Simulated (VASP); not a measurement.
# GaSb (Immm) in VASP: notebook, part 2 of 2

VASP 6.6.1. Earlier steps stand in the parts before.

## 4. Single point, HSE06

This run uses another cell than the first one, of 25.53 Å³/atom.

POSCAR

```
GaSb
1.0
   -1.5864166100      2.7274673588      2.9500590341
    1.5864166100     -2.7274673588      2.9500590341
    1.5864166100      2.7274673588     -2.9500590341
Sb Ga
1 1
Direct
    0.5000000000      0.5000000000      0.0000000000
    0.0000000000      0.0000000000      0.0000000000
```

INCAR.step1

```
SYSTEM = GaSb
PREC = Accurate
ENCUT = 520
EDIFF = 1E-5
ISMEAR = -1
SIGMA = 0.05
LREAL = .FALSE.
LASPH = .TRUE.
NELM = 60
ALGO = Normal
ISIF = 2
LWAVE = .TRUE.
LCHARG = .FALSE.
NBANDS = 16
GGA = PE
KPAR = 2
```

INCAR.step2

```
SYSTEM = GaSb
PREC = Accurate
ENCUT = 520
EDIFF = 1E-6
ISMEAR = -1
SIGMA = 0.05
LREAL = .FALSE.
LASPH = .TRUE.
NELM = 60
ALGO = Normal
ISIF = 2
LWAVE = .FALSE.
LCHARG = .FALSE.
GGA = PE
LHFCALC = .TRUE.
HFSCREEN = 0.2079
PRECFOCK = Normal
NBANDS = 16
ISTART = 1
KPAR = 2
```

KPOINTS

```
regular mesh
0
G
  6 6 6
  0 0 0
```

Potentials or basis: VASP PAW PBE potentials, release 64 (Sb, Ga_d).

Launch:

```bash
$ cat potpaw_PBE.64/Sb/POTCAR potpaw_PBE.64/Ga_d/POTCAR > POTCAR
$ cp INCAR.step1 INCAR
$ mpirun -np 2 vasp_std > vasp.out
$ cp INCAR.step2 INCAR
$ mpirun -np 2 vasp_std > vasp.out
```

OUTCAR:

```text
SYSTEM = GaSb
   PREC = Accurate
   ENCUT = 520
   EDIFF = 1E-6
   ISMEAR = -1
   LREAL = .FALSE.
   LASPH = .TRUE.
   NELM = 60
   ISIF = 2
   GGA = PE
   LHFCALC = .TRUE.
   HFSCREEN = 0.2079
   PRECFOCK = Normal
   ISTART = 1

 ion  position               nearest neighbor table
   1  0.500  0.500  0.000-   2 2.95   2 2.95   2 3.16   2 3.16   2 3.16   2 3.16
   2  0.000  0.000  0.000-   1 2.95   1 2.95   1 3.16   1 3.16   1 3.16   1 3.16

  LATTYP: Found a body centered orthorhombic cell.
 ALAT       =     3.1728332200
 B/A-ratio  =     1.7192629865
 C/A-ratio  =     1.8595739704

  Lattice vectors:

 A1 = (  -1.5864166100,   2.7274673588,   2.9500590341)
 A2 = (   1.5864166100,  -2.7274673588,   2.9500590341)
 A3 = (   1.5864166100,   2.7274673588,  -2.9500590341)

Analysis of symmetry for initial positions (statically):
=====================================================================
 Subroutine PRICEL returns:
 Original cell was already a primitive cell.

 Routine SETGRP: Setting up the symmetry group for a
[... 167 lines left out ...]
 Free energy of the ion-electron system (eV)
  ---------------------------------------------------
  ext. energy  EPLUGINS =         0.00000000
  ---------------------------------------------------
  free energy    TOTEN  =        -8.26695134 eV

  energy without entropy =       -8.25991151  energy(sigma->0) =       -8.26343143

 E-fermi :   6.1030     XC(G=0):  -8.2938

 val. band max:        6.0555753992   @ k =   0.5000   0.3333   0.0000
 cond. band min:       6.1457775787   @ k =  -0.1667   0.3333  -0.0000
 fundamental gap:      0.0902021796
 Fermi energy:         6.1029759469

 k-point     1 :       0.0000    0.0000    0.0000
  band No.  band energies     occupation
      1     -11.9238      2.00000
      2     -11.8397      2.00000
      3     -11.8387      2.00000
      4     -11.8302      2.00000
      5     -11.7969      2.00000
      6      -7.1203      2.00000
[... 433 lines left out ...]
      3     -11.8449      2.00000
      4     -11.8139      2.00000
      5     -11.7918      2.00000
      6      -2.8698      2.00000
[... 8 lines left out ...]
     15      13.7600      0.00000
     16      16.1325      0.00000

 [... further k-points ...]
[... 5 lines left out ...]
  --------------------------------------------------------------------------------------
  -------------------------------------------------------------------------------------
  Total       -2.2788907     -1.3499538     -0.8250791     -0.0000000      0.0000000      0.0000000
  in kB      -71.5099650    -42.3605884    -25.8903940     -0.0000000      0.0000000      0.0000000
  external PRESSURE =     -46.5869825 kB  Pullay stress =       0.0000000 kB

 VOLUME and BASIS-vectors are now :
 -----------------------------------------------------------------------------
  energy-cutoff  :      520.00
  volume of cell :       51.06
      direct lattice vectors                 reciprocal lattice vectors
    -1.586416610  2.727467359  2.950059034     0.000000000  0.183320251  0.169488134
     1.586416610 -2.727467359  2.950059034     0.315175722  0.000000000  0.169488134
     1.586416610  2.727467359 -2.950059034     0.315175722  0.183320251  0.000000000

 POSITION                                       TOTAL-FORCE (eV/Angst)
 -----------------------------------------------------------------------------------
      0.00000      0.00000      2.95006         0.000000      0.000000      0.000000
      0.00000      0.00000      0.00000        -0.000000     -0.000000     -0.000000
 -----------------------------------------------------------------------------------
    total drift:                                0.000001     -0.000025     -0.000036

  FREE ENERGIE OF THE ION-ELECTRON SYSTEM (eV)
  ---------------------------------------------------
  free  energy   TOTEN  =        -8.2669513435 eV

  energy  without entropy=       -8.2599115073  energy(sigma->0) =       -8.26343143
```

It took 1.5 h on 2 MPI ranks of Intel Xeon Platinum 8488C (Sapphire Rapids), shared host; peak memory 0.33 GiB.

Results:

| Item | Value |
| --- | --- |
| Free energy | -8.2670 eV |
| Pressure | -4.7 GPa |
| Band gap on the k mesh | zero (bands 9 and 10 overlap by 4.75 eV) |

Levels at points of the mesh, in eV from the Fermi level:
```tsv
k point	band 5	band 6	band 7	band 8	band 9	band 10	band 11	band 12	band 13	band 14
(0.00, 0.00, 0.00)	-17.90	-13.22	-3.85	-2.65	-2.22	3.50	5.37	6.35	7.76	8.43
(0.50, 0.00, 0.00)	-17.90	-11.79	-8.97	-0.69	1.45	1.92	2.58	4.83	7.32	8.89
(0.00, 0.50, 0.00)	-17.89	-9.16	-6.78	-2.57	-0.69	-0.57	1.17	2.71	3.74	9.06
(0.50, 0.50, 0.00)	-17.89	-9.15	-5.65	-3.56	-2.53	-2.19	3.43	3.98	6.67	7.43
(0.50, 0.50, 0.50)	-17.90	-10.80	-6.69	-5.75	-5.41	3.38	7.18	9.76	10.42	10.49
```

Caveat: the k points lie up to 0.37 Å⁻¹ apart, too coarse for converged energies and pressures of a metal; the PAW data sets were made with another functional, which shifts forces and pressure a little; spin-orbit coupling is left out, which moves the levels of the heavy elements.

## 5. The runs side by side

| level | spin | cell | k mesh | screening parameter | gap on the mesh (eV) | pressure (GPa) |
| --- | --- | --- | --- | --- | --- | --- |
| HSE06 | non-collinear, zero start, SOC | a = 4.236 Å, angles 136.9, 101.7, 93.9°, 2 atoms | 4 × 4 × 4 | 0.2079 1/Å | - | -3.7 |
| PBE-based screened hybrid with 25 % exact exchange | off | a = 4.236 Å, angles 136.9, 101.7, 93.9°, 2 atoms | 5 × 5 × 5 | 0.4 1/Å | none | -1.6 |
| HSE06 | off | a = 4.320 Å, angles 136.9, 101.7, 93.9°, 2 atoms | 6 × 6 × 6 | 0.2079 1/Å | none | -4.7 |

Alike in all rows: task single point; potentials or basis VASP PAW PBE potentials, release 64 (Sb, Ga_d); cutoff (eV) 520; smearing fermi-dirac 0.05 eV.

Caveats: all runs use coarse meshes; the PAW data sets were made with another functional, which shifts forces and pressure a little; spin-orbit coupling is left out, which moves the levels of the heavy elements (at least some runs).

Absolute energies hang on the potentials; compare differences alone.

The gap in the log of VASP goes by the Fermi energy; the results here count the filled bands.